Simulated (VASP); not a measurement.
# SnO2 (R3m) in VASP: further runs

SnO2 is run at these levels: PBE; tasks: single point.

Program: VASP 6.6.1. These are calculated values, not measurements. Logs are shortened: lines on timing, memory, paths and dates and some standing lists are left out, and cuts for length are marked.

### 1 The cell of the first run

The structure is trigonal, space group R3m (No. 160). Conventional cell: a = 3.637 Å, b = 3.637 Å, c = 8.908 Å, α = 90.00°, β = 90.00°, γ = 120.00°. Sn (site symmetry 3m) has 8 O at 2.13 to 2.33 Å within 2.8 Å. O (site symmetry 3m) has 4 Sn at 2.20 to 2.33 Å and 6 O at 2.57 Å within 2.9 Å. O (site symmetry 3m) has 4 Sn at 2.13 to 2.26 Å and 6 O at 2.57 Å within 2.8 Å.

### 2 Single point, PBE

INCAR

```
SYSTEM = SnO2
  PREC = Accurate
  ENCUT = 520
  EDIFF = 1E-6
  ISMEAR = 0
  SIGMA = 0.15
  LREAL = .FALSE.
  LASPH = .TRUE.
  NELM = 100
  ALGO = Normal
  ISIF = 2
  LWAVE = .FALSE.
  LCHARG = .TRUE.
  GGA = PE
  LELF = .TRUE.
  LVHAR = .TRUE.
  NBANDS = 20
```

KPOINTS

```
Automatic mesh
0
G
  16 16 16
  0 0 0
```

POSCAR

```
SnO2
1.0
    0.0000000000      2.5716524213      2.5716524213
    2.5716524213      0.0000000000      2.5716524213
    2.5716524213      2.5716524213      0.0000000000
Sn O
1 2
Direct
    0.0000000000      0.0000000000      0.0000000000
    0.2612252780      0.2612252780      0.2612252780
    0.7612252780      0.7612252780      0.7612252780
```

Potentials or basis: VASP PAW PBE potentials, release 64 (Sn_d, O).

Command:

```
> cat potpaw_PBE.64/Sn_d/POTCAR potpaw_PBE.64/O/POTCAR > POTCAR
> mpirun -np 1 vasp_std > vasp.out
```

OUTCAR:

```text
SYSTEM = SnO2
   PREC = Accurate
   ENCUT = 520
   EDIFF = 1E-6
   ISMEAR = 0
   LREAL = .FALSE.
   LASPH = .TRUE.
   NELM = 100
   ISIF = 2
   GGA = PE

 ion  position               nearest neighbor table
   1  0.000  0.000  0.000-   3 2.13   2 2.20   2 2.20   2 2.20   3 2.26   3 2.26   3 2.26   2 2.33

   2  0.261  0.261  0.261-   1 2.20   1 2.20   1 2.20   1 2.33
   3  0.761  0.761  0.761-   1 2.13   1 2.26   1 2.26   1 2.26

  LATTYP: Found a face centered cubic cell.
 ALAT       =     5.1433048426

  Lattice vectors:

 A1 = (   0.0000000000,   2.5716524213,   2.5716524213)
 A2 = (   2.5716524213,   0.0000000000,   2.5716524213)
 A3 = (   2.5716524213,   2.5716524213,   0.0000000000)

Analysis of symmetry for initial positions (statically):
=====================================================================
 Subroutine PRICEL returns:
 Original cell was already a primitive cell.

 Routine SETGRP: Setting up the symmetry group for a
 face centered cubic supercell.

 Subroutine GETGRP returns: Found  6 space group operations
 (whereof  6 operations were pure point group operations)
 out of a pool of 48 trial point group operations.

The static configuration has the point symmetry C_3v.

Analysis of symmetry for dynamics (positions and initial velocities):
=====================================================================
 Subroutine PRICEL returns:
 Original cell was already a primitive cell.

 Routine SETGRP: Setting up the symmetry group for a
 face centered cubic supercell.

 Subroutine GETGRP returns: Found  6 space group operations
 (whereof  6 operations were pure point group operations)
 out of a pool of 48 trial point group operations.

The dynamic configuration has the point symmetry C_3v.

 Subroutine INISYM returns: Found  6 space group operations
 (whereof  6 operations are pure point group operations),
 and found     1 'primitive' translations

----------------------------------------------------------------------------------------

                                     Primitive cell

  volume of cell :      34.0147

  direct lattice vectors                    reciprocal lattice vectors
     0.000000000  2.571652421  2.571652421    -0.194427519  0.194427519  0.194427519
     2.571652421  0.000000000  2.571652421     0.194427519 -0.194427519  0.194427519
     2.571652421  2.571652421  0.000000000     0.194427519  0.194427519 -0.194427519

  length of vectors
     3.636865732  3.636865732  3.636865732     0.336758341  0.336758341  0.336758341

  position of ions in fractional coordinates (direct lattice)
     0.000000000  0.000000000  0.000000000
     0.261225278  0.261225278  0.261225278
     0.761225278  0.761225278  0.761225278

  ion indices of the primitive-cell ions
   primitive index   ion index
                 1           1
                 2           2
                 3           3

----------------------------------------------------------------------------------------

 KPOINTS: Automatic mesh

Automatic generation of k-mesh.
 Grid dimensions read from file:
 generate k-points for:   16   16   16

 Generating k-lattice:

  Cartesian coordinates                     Fractional coordinates (reciprocal lattice)
    -0.012151720  0.012151720  0.012151720     0.062500000  0.000000000  0.000000000
     0.012151720 -0.012151720  0.012151720     0.000000000  0.062500000  0.000000000
     0.012151720  0.012151720 -0.012151720     0.000000000  0.000000000  0.062500000

  Length of vectors
     0.021047396  0.021047396  0.021047396

  Shift w.r.t. Gamma in fractional coordinates (k-lattice)
     0.000000000  0.000000000  0.000000000

 Subroutine IBZKPT returns following result:
 ===========================================

 Found    417 irreducible k-points:

 Following reciprocal coordinates:
            Coordinates               Weight
  0.000000  0.000000  0.000000      1.000000
  0.062500  0.000000  0.000000      6.000000
  0.062500  0.062500  0.062500      2.000000
  0.125000  0.000000  0.000000      6.000000
  0.125000  0.125000  0.125000      2.000000
  0.187500  0.000000  0.000000      6.000000
[... 16 lines left out ...]
  0.062500  0.062500 -0.125000      6.000000
  0.187500  0.125000  0.187500      6.000000
 [... further k-points ...]
   k-points           NKPTS =    417   k-points in BZ     NKDIM =    417   number of bands    NBANDS=     20
   number of dos      NEDOS =    301   number of ions     NIONS =      3
   total plane-waves  NPLWV =  21952
   dimension x,y,z NGX =    28 NGY =   28 NGZ =   28
   dimension x,y,z NGXF=    56 NGYF=   56 NGZF=   56
   ions per type =               1   2
   NGX,Y,Z   is equivalent  to a cutoff of  12.80, 12.80, 12.80 a.u.
   NGXF,Y,Z  is equivalent  to a cutoff of  25.60, 25.60, 25.60 a.u.
 SYSTEM =  SnO2
   PREC   = accura    normal or accurate (medium, high low for compatibility)
   ISTART =      0    job   : 0-new  1-cont  2-samecut
   ICHARG =      2    charge: 1-file 2-atom 10-const
   ISPIN  =      1    spin polarized calculation?
   LNONCOLLINEAR =      F non collinear calculations
   LSORBIT =      F    spin-orbit coupling
   LASPH  =      T    aspherical Exc in radial PAW
   ENCUT  =  520.0 eV  38.22 Ry    6.18 a.u.   6.76  6.76  6.76*2*pi/ulx,y,z
   NELM   =    100;   NELMIN=  2; NELMDL= -5     # of ELM steps
   EDIFF  = 0.1E-05   stopping-criterion for ELM
   LREAL  =      F    real-space projection
   EDIFFG = 0.1E-04   stopping-criterion for IOM
   NSW    =      0    number of steps for IOM
   IBRION =     -1    ionic relax: 0-MD 1-quasi-New 2-CG
   NFREE  =      0    steps in history (QN), initial steepest desc. (CG)
   ISIF   =      2    stress and relaxation
   ISYM   =      2    0-nonsym 1-usesym 2-fastsym
   POTIM  = 0.5000    time-step for ionic-motion
   TEBEG  =    0.0;   TEEND  =   0.0 temperature during run
   PSTRESS=    0.0 pullay stress
   NELECT =      26.0000    total number of electrons
   NUPDOWN=      -1.0000    fix difference up-down
   EMIN   =  10.00;   EMAX   =-10.00  energy-range for DOS
   EFERMI =   0.00;   METHOD = LEGACY
   ISMEAR =     0;   SIGMA  =   0.15  broadening in eV -4-tet -1-fermi 0-gaus
   EFERMI_NEDOS =   21; number of points for ismear=-14 and -15
   IALGO  =     38    algorithm
   IMIX   =      4    mixing-type and parameters
     AMIX     =   0.40;   BMIX     =  1.00
     AMIX_MAG =   1.60;   BMIX_MAG =  1.00
  volume/ion in A,a.u.               =      11.34        76.51
  Fermi-wavevector in a.u.,A,eV,Ry     =   1.496846  2.828628 30.484490  2.240547
  Thomas-Fermi vector in A             =   2.608810
   LORBIT       =      0    0 simple, 1 ext, 2 COOP (PROOUT), +10 PAW based schemes
   GGA     = PE    functional components
   LHFCALC =     F    Hartree Fock is set to
   AEXX    =    0.0000 exact exchange contribution
   IVDW    =     0    specifies the selected vdW correction
   LEPSILON=     F    determine dielectric tensor
   LRPA    =     F    only Hartree local field effects (RPA)
 non-spin polarized calculation
 Gauss-broadening in eV      SIGMA  =   0.15
  energy-cutoff  :      520.00
  volume of cell :       34.01
 maximum number of plane-waves:       941
   NGX = 13   NGY = 13   NGZ = 13

 number of electron      25.9999998 magnetization

 Free energy of the ion-electron system (eV)
  ---------------------------------------------------
  ext. energy  EPLUGINS =         0.00000000
  ---------------------------------------------------
  free energy    TOTEN  =       -17.87532554 eV

  energy without entropy =      -17.87503099  energy(sigma->0) =      -17.87517827

 E-fermi :   7.6155     XC(G=0): -11.6764

 val. band max:        7.3994785697   @ k =  -0.2500   0.5000   0.2500
 cond. band min:       7.7741312365   @ k =   0.0625   0.0625   0.0625
 fundamental gap:      0.3746526669
 Fermi energy:         7.6155411277

 k-point     1 :       0.0000    0.0000    0.0000
  band No.  band energies     occupation
      1     -13.2100      2.00000
      2     -13.1788      2.00000
      3     -13.1788      2.00000
      4     -13.0523      2.00000
      5     -13.0523      2.00000
      6     -11.9476      2.00000
[... 12 lines left out ...]
     19      22.4735      0.00000
     20      22.4735      0.00000

 k-point     2 :       0.0625    0.0000    0.0000
  band No.  band energies     occupation
      1     -13.2183      2.00000
      2     -13.1810      2.00000
      3     -13.1759      2.00000
      4     -13.0525      2.00000
      5     -13.0524      2.00000
      6     -11.9093      2.00000
[... 12 lines left out ...]
     19      22.4827      0.00000
     20      22.4874      0.00000

 k-point     3 :       0.0625    0.0625    0.0625
  band No.  band energies     occupation
      1     -13.2229      2.00000
      2     -13.1761      2.00000
      3     -13.1761      2.00000
      4     -13.0523      2.00000
      5     -13.0523      2.00000
      6     -11.9100      2.00000
[... 12 lines left out ...]
     19      22.4813      0.00000
     20      22.4813      0.00000

 k-point     4 :       0.1250    0.0000    0.0000
  band No.  band energies     occupation
      1     -13.2513      2.00000
      2     -13.1806      2.00000
      3     -13.1680      2.00000
      4     -13.0527      2.00000
      5     -13.0526      2.00000
      6     -11.7911      2.00000
[... 12 lines left out ...]
     19      22.5098      0.00000
     20      22.5390      0.00000

 k-point     5 :       0.1250    0.1250    0.1250
  band No.  band energies     occupation
      1     -13.2619      2.00000
      2     -13.1687      2.00000
      3     -13.1687      2.00000
      4     -13.0520      2.00000
      5     -13.0520      2.00000
      6     -11.7939      2.00000
[... 12 lines left out ...]
     19      22.5047      0.00000
     20      22.5047      0.00000
[... 353 lines left out ...]
      6     -11.8093      2.00000
[... 12 lines left out ...]
     19      22.5050      0.00000
     20      22.5789      0.00000

 k-point    22 :       0.1875    0.0625    0.0000
  band No.  band energies     occupation
      1     -13.2978      2.00000
      2     -13.1734      2.00000
      3     -13.1604      2.00000
      4     -13.0579      2.00000
      5     -13.0469      2.00000
      6     -11.6358      2.00000
[... 12 lines left out ...]
     19      22.6284      0.00000
     20      22.9174      0.00000

 k-point    23 :       0.0625    0.0625   -0.1250
  band No.  band energies     occupation
      1     -13.2955      2.00000
      2     -13.1807      2.00000
      3     -13.1553      2.00000
      4     -13.0582      2.00000
      5     -13.0474      2.00000
      6     -11.6348      2.00000
[... 12 lines left out ...]
     19      22.6562      0.00000
     20      22.9041      0.00000

 k-point    24 :       0.1875    0.1250    0.1875
  band No.  band energies     occupation
      1     -13.3079      2.00000
      2     -13.1662      2.00000
      3     -13.1566      2.00000
      4     -13.0570      2.00000
      5     -13.0461      2.00000
      6     -11.6397      2.00000
[... 12 lines left out ...]
     19      22.6455      0.00000
     20      22.8727      0.00000

 [... further k-points ...]

------------------------ aborting loop because EDIFF is reached ----------------------------------------

  FORCE on cell =-STRESS in cart. coord.  units (eV):
  Direction    XX          YY          ZZ          XY          YZ          ZX
  --------------------------------------------------------------------------------------
  -------------------------------------------------------------------------------------
  Total        0.2937081      0.2937081      0.2937081      0.1411435      0.1411435      0.1411435
  in kB       13.8343811     13.8343811     13.8343811      6.6482096      6.6482096      6.6482096
  external PRESSURE =      13.8343811 kB  Pullay stress =       0.0000000 kB

 VOLUME and BASIS-vectors are now :
 -----------------------------------------------------------------------------
  energy-cutoff  :      520.00
  volume of cell :       34.01
      direct lattice vectors                 reciprocal lattice vectors
     0.000000000  2.571652421  2.571652421    -0.194427519  0.194427519  0.194427519
     2.571652421  0.000000000  2.571652421     0.194427519 -0.194427519  0.194427519
     2.571652421  2.571652421  0.000000000     0.194427519  0.194427519 -0.194427519

 POSITION                                       TOTAL-FORCE (eV/Angst)
 -----------------------------------------------------------------------------------
      0.00000      0.00000      0.00000         0.490341      0.490341      0.490341
      1.34356      1.34356      1.34356        -0.169253     -0.169253     -0.169253
      3.91521      3.91521      3.91521        -0.321088     -0.321088     -0.321088
 -----------------------------------------------------------------------------------
    total drift:                                0.000072      0.000072      0.000072

  FREE ENERGIE OF THE ION-ELECTRON SYSTEM (eV)
  ---------------------------------------------------
  free  energy   TOTEN  =       -17.8753255414 eV

  energy  without entropy=      -17.8750309892  energy(sigma->0) =      -17.87517827
```

Wall time 4.7 min (1 thread of Intel Xeon Platinum 8488C (Sapphire Rapids), shared host); peak memory 0.36 GiB.

What came out:

* Free energy: -17.8753 eV
* Pressure: 1.4 GPa
* Largest force: 0.849 eV/Å
* Band gap on the k mesh: zero (bands 13 and 14 overlap by 0.16 eV)

Forces on the atoms (eV/Å):
```
Sn   0.490  0.490  0.490
O   -0.169 -0.169 -0.169
O   -0.321 -0.321 -0.321
```

Levels at points of the mesh, in eV from the Fermi level:
```
           k point  band 11  band 12  band 13  band 14  band 15  band 16
(0.00, 0.00, 0.00)    -1.52    -1.52    -1.51    -0.38     6.76     6.76
(0.50, 0.00, 0.00)    -3.48    -2.24    -2.22     4.26     7.61     9.83
(0.50, 0.50, 0.50)    -3.46    -2.25    -2.25     4.26     7.64     9.84
(0.50, 0.50, 0.00)    -0.49    -0.43    -0.24     2.82     6.68     9.52
```

Caveat: the cell differs from its parent crystal (all O atoms moved -0.100 Å, as atom 2 towards its neighbour atom 1 (Sn) at 2.227 Å); semilocal functionals underestimate gaps, and a narrow one can read as zero; spin-orbit coupling is left out, which moves the levels of the heavy elements.

### 3 Single point, PBE

INCAR

```
SYSTEM = SnO2
ALGO     = Normal         ! electronic algorithm
EDIFF    = 1E-6           ! SCF threshold, eV
ENCUT    = 520            ! plane-wave cutoff, eV
GGA      = PE             ! functional
ISIF     = 2              ! what is computed and relaxed
ISMEAR   = 0              ! smearing method
LASPH    = .True.         ! aspherical terms in the spheres
LCHARG   = .False.        ! write CHGCAR
LREAL    = .False.        ! projectors in reciprocal space
LWAVE    = .False.        ! write WAVECAR
NBANDS   = 20             ! bands
NELM     = 80             ! most SCF steps
PREC     = Accurate       ! precision mode
SIGMA    = 0.15           ! smearing width, eV
```

KPOINTS

```
k-points
0
Gamma
  16 16 16
  0 0 0
```

POSCAR

```
SnO2
1.0
    0.0000000000      2.5716524213      2.5716524213
    2.5716524213      0.0000000000      2.5716524213
    2.5716524213      2.5716524213      0.0000000000
Sn O
1 2
Direct
    0.0000000000      0.0000000000      0.0000000000
    0.2443873610      0.2443873610      0.2443873610
    0.7443873610      0.7443873610      0.7443873610
```

Potentials or basis: VASP PAW PBE potentials, release 64 (Sn_d, O).

Command:

```
> cat potpaw_PBE.64/Sn_d/POTCAR potpaw_PBE.64/O/POTCAR > POTCAR
> mpirun -np 1 vasp_std > vasp.out
```

OUTCAR:

```text
SYSTEM = SnO2
   EDIFF = 1E-6
   ENCUT = 520
   GGA = PE
   ISIF = 2
   ISMEAR = 0
   LASPH = .True.
   LREAL = .False.
   NELM = 80
   PREC = Accurate

 ion  position               nearest neighbor table
   1  0.000  0.000  0.000-   2 2.18   3 2.21   3 2.21   3 2.21   2 2.24   2 2.24   2 2.24   3 2.28

   2  0.244  0.244  0.244-   1 2.18   1 2.24   1 2.24   1 2.24
   3  0.744  0.744  0.744-   1 2.21   1 2.21   1 2.21   1 2.28

  LATTYP: Found a face centered cubic cell.
 ALAT       =     5.1433048426
[... 745 lines left out ...]

  FORCE on cell =-STRESS in cart. coord.  units (eV):
  Direction    XX          YY          ZZ          XY          YZ          ZX
  --------------------------------------------------------------------------------------
  -------------------------------------------------------------------------------------
  Total        0.1557222      0.1557222      0.1557222      0.0348771      0.0348771      0.0348771
  in kB        7.3349041      7.3349041      7.3349041      1.6427997      1.6427997      1.6427997
  external PRESSURE =       7.3349041 kB  Pullay stress =       0.0000000 kB

 VOLUME and BASIS-vectors are now :
 -----------------------------------------------------------------------------
  energy-cutoff  :      520.00
  volume of cell :       34.01
      direct lattice vectors                 reciprocal lattice vectors
     0.000000000  2.571652421  2.571652421    -0.194427519  0.194427519  0.194427519
     2.571652421  0.000000000  2.571652421     0.194427519 -0.194427519  0.194427519
     2.571652421  2.571652421  0.000000000     0.194427519  0.194427519 -0.194427519

 POSITION                                       TOTAL-FORCE (eV/Angst)
 -----------------------------------------------------------------------------------
      0.00000      0.00000      0.00000        -0.236558     -0.236558     -0.236558
      1.25696      1.25696      1.25696         0.136988      0.136988      0.136988
      3.82861      3.82861      3.82861         0.099570      0.099570      0.099570
 -----------------------------------------------------------------------------------
    total drift:                                0.000023      0.000023      0.000023

  FREE ENERGIE OF THE ION-ELECTRON SYSTEM (eV)
  ---------------------------------------------------
  free  energy   TOTEN  =       -17.9065989676 eV

  energy  without entropy=      -17.9063320250  energy(sigma->0) =      -17.90646550
```

stdout:

```text
POSCAR found type information on POSCAR SnO
 POSCAR found :  2 types and       3 ions
 scaLAPACK will be used
 LDA part: xc-table for (Slater+PW92), standard interpolation
 POSCAR, INCAR and KPOINTS ok, starting setup
 FFT: planning ... GRIDC
 FFT: planning ... GRID_SOFT
 FFT: planning ... GRID
 WAVECAR not read
 entering main loop
```

Wall time 4.7 min (1 thread of Intel Xeon Platinum 8488C (Sapphire Rapids), shared host); peak memory 0.36 GiB.

What came out:

| Item | Value |
| --- | --- |
| Free energy | -17.9066 eV |
| Pressure | 0.7 GPa |
| Largest force | 0.410 eV/Å |
| Band gap on the k mesh | zero (bands 13 and 14 overlap by 0.16 eV) |

Forces in eV/Å, atoms in the order of the input:
```
Sn  -0.237 -0.237 -0.237
O    0.137  0.137  0.137
O    0.100  0.100  0.100
```

Caveat: the cell differs from its parent crystal (all O atoms moved +0.050 Å, as atom 2 towards its neighbour atom 1 (Sn) at 2.227 Å); semilocal functionals underestimate gaps, and a narrow one can read as zero; spin-orbit coupling is left out, which moves the levels of the heavy elements.

The gap in the log of VASP goes by the Fermi energy; the results here count the filled bands.